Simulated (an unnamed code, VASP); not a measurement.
**One calculation of Mn, two programs**

```xyz
5
Lattice="2.4502 0.0000 0.0000 -1.2251 2.1220 0.0000 0.0000 0.0000 9.9403" Properties=species:S:1:pos:R:3 pbc="T T T"
Mn    0.0000    0.0000   -0.0053
Mn    0.0000    1.4146    1.9881
Mn    1.2251    0.7073    3.9814
Mn    0.0000    0.0000    5.9714
Mn    1.2251    0.7073    7.9450
```

Alike in both runs: functional PBEsol; k mesh 21 × 21 × 4; occupations gaussian, width 0.1 eV; no spin polarisation.

The unnamed code relaxed the structure, and its values are those at the end. VASP's run is a single point on that final structure, the one shown.

|  | VASP | unnamed code |
| --- | --- | --- |
| version | VASP 6.6.1 | unnamed code |
| potentials or method | VASP PAW PBE potentials, release 64 (Mn_pv) | scalar-relativistic, plane waves, PAW |
| plane-wave cutoff (eV) | 520 | 420 |
| valence electrons in the cell | 65 | 75 |

```tsv
	VASP	unnamed code	unnamed code less VASP
gap on the k mesh at the Fermi level (eV)	none	none	-
pressure (GPa)	-0.1	0.0	+0.09
```

VASP's potentials were made for PBE, not for PBEsol. A gap of «none» marks a metal or a gap that the smearing closes. VASP's potentials hold 65 valence electrons a cell and the unnamed code's 75, so a difference there can come from the potentials and not from the codes.

Cost of the runs:

|  | unnamed code | VASP |
| --- | --- | --- |
| wall time | 68 s | not given |
| run on | 2 threads | 1 core |
| processor | Arm Neoverse V2 | Intel Xeon 8259CL |
| launch command | `dft run input.yaml --threads 2 --pin off --max-ram 4096MiB --backend cpu --events-out ev --progress --plain --runs-dir out` | `mpirun -np 1 vasp_std > vasp.out` |

Each run was timed once on a host shared with other jobs, which can slow it. The unnamed code's time covers its whole relaxation, of 5 steps. The unnamed code was a development build.
